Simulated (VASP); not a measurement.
Sr2AlO:

```
CELL_PARAMETERS angstrom
0.02941 -3.73351 0.01702
-6.34105 0.04844 -0.04187
-0.05580 0.03737 -8.21729
ATOMIC_POSITIONS crystal
Sr 0.49579 0.74305 0.11643
Sr 0.51695 0.24674 0.85178
Sr 0.00997 0.23409 0.23339
Sr 0.97260 0.76792 0.75620
Al 0.52941 0.01418 0.51513
Al 0.46789 0.51555 0.50295
O 0.98278 0.00132 0.01068
O 0.02461 0.47715 0.01344
```

| Item | Value |
| --- | --- |
| Program | VASP 6.6.1 |
| Task | relaxation of cell and atoms |
| Functional | PBE |
| Potentials or basis | VASP PAW PBE potentials, release 64 (Sr_sv, Al, O) |
| Cutoff | 600 eV |
| k mesh | 6 × 4 × 4 |
| Occupations | gaussian, width 0.2 eV |
| Spin | no spin polarisation |

At the start: pressure 2.0 GPa; volume 24.31 Å³/atom.

Task: How do energy, volume and symmetry change on relaxing?

Result: Over 20 steps the energy falls by 62.2 meV/atom and the volume is 25.05 Å³/atom (+3.0 %); space group P1 (No. 1, to 0.1 Å) before, Pmma (No. 51, to 0.1 Å).

Step by step:
| step | energy change (eV) | largest force (eV/Å) | pressure (GPa) | volume (Å³) |
| --- | --- | --- | --- | --- |
| 1 | 0.0000 | 1.3112 | 2.00 | 194.51 |
| 2 | -0.2797 | 0.8454 | -0.47 | 203.18 |
| 3 | -0.3197 | 0.6549 | -1.55 | 208.13 |
| 4 | -0.4234 | 0.3305 | -0.43 | 202.66 |
| 5 | -0.4419 | 0.2540 | 0.38 | 199.31 |
| 6 | -0.4617 | 0.2018 | 0.16 | 200.21 |
| 7 | -0.4758 | 0.1490 | -0.18 | 201.81 |
| 8 | -0.4845 | 0.1095 | 0.03 | 200.70 |
| 9 | -0.4878 | 0.1174 | 0.30 | 199.43 |
| 10 | -0.4922 | 0.0631 | -0.08 | 200.87 |
| 11 | -0.4922 | 0.0635 | -0.10 | 200.92 |
| 12 | -0.4941 | 0.0531 | -0.01 | 200.51 |
| 13 | -0.4947 | 0.0502 | 0.07 | 200.14 |
| 14 | -0.4958 | 0.0401 | -0.01 | 200.52 |
| 15 | -0.4961 | 0.0343 | -0.08 | 200.87 |
| 16 | -0.4967 | 0.0321 | 0.07 | 200.23 |
| 17 | -0.4967 | 0.0325 | 0.07 | 200.22 |
| 18 | -0.4972 | 0.0252 | 0.00 | 200.45 |
| 19 | -0.4972 | 0.0270 | -0.02 | 200.52 |
| 20 | -0.4974 | 0.0087 | 0.01 | 200.40 |

Final structure:
```
Sr Al O
1.0
     0.00076   -3.78034   -0.00006
    -6.34033   -0.00046   -0.00061
    -0.00108   -0.00130   -8.36093
Sr Al O
4 2 2
Direct
  0.49911 0.75012 0.12345
  0.49971 0.24987 0.87674
  0.00014 0.25029 0.23576
  0.99996 0.74991 0.76368
  0.50033 0.00159 0.50017
  0.50034 0.49867 0.50037
  0.99929 0.99973 0.99999
  0.00112 0.49982 0.99984
```

Cost: the PBE cell relaxation behind this (8 atoms in its input) needed 1.8 h on one MPI rank of Intel Xeon Platinum 8259CL (Skylake/Cascade Lake). Command: `mpirun -np 1 vasp_std > vasp.out`. The host was shared with other jobs, which can slow a run.
